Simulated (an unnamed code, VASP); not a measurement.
TlBr: VASP beside the unnamed code

```
Tl Br
1.0
     3.98000    0.00000    0.00000
     0.00000    3.98000    0.00000
     0.00000    0.00000    3.98000
Tl Br
1 1
Direct
  0.00000 0.00000 0.00000
  0.50000 0.50000 0.50000
```

Alike in both runs: task relaxation of cell and atoms; functional r2SCAN; k mesh 10 × 10 × 10; occupations fermi-dirac, width 0.1 eV; no spin polarisation.

|  | VASP | unnamed code |
| --- | --- | --- |
| version | VASP 6.6.1 | unnamed code |
| potentials or method | VASP PAW PBE potentials, release 64 (Tl_d, Br) | PAW with the unnamed code's default frozen-core files, scalar-relativistic |
| plane-wave cutoff (eV) | 550 | 500 |
| valence electrons in the cell | 20 | 20 |

The unnamed code gave:

- relaxed volume (Å³/atom): 31.91
- relaxed length of the cell vector where the two differ most in proportion (Å): 3.996

**Question.** What did VASP give for the same quantities?

**Answer.** Relaxed volume (Å³/atom): 31.88; relaxed length of the cell vector where the two differ most in proportion (Å): 3.995.

VASP's potentials were made for PBE, not for r2SCAN.

Spin-orbit coupling is off throughout.

Run times:

- unnamed code: 11 s of wall time on 1 thread of an Intel Xeon 6975P-C (Granite Rapids), started by `dft run input.yaml --threads 1 --pin off --max-ram 3072MiB --backend cpu --events-out ev --progress --plain --runs-dir out`.

Each time is that of a single run on a host shared with other jobs, which can slow it. The unnamed code's time covers its whole relaxation, of 4 steps. The unnamed code was a development build.
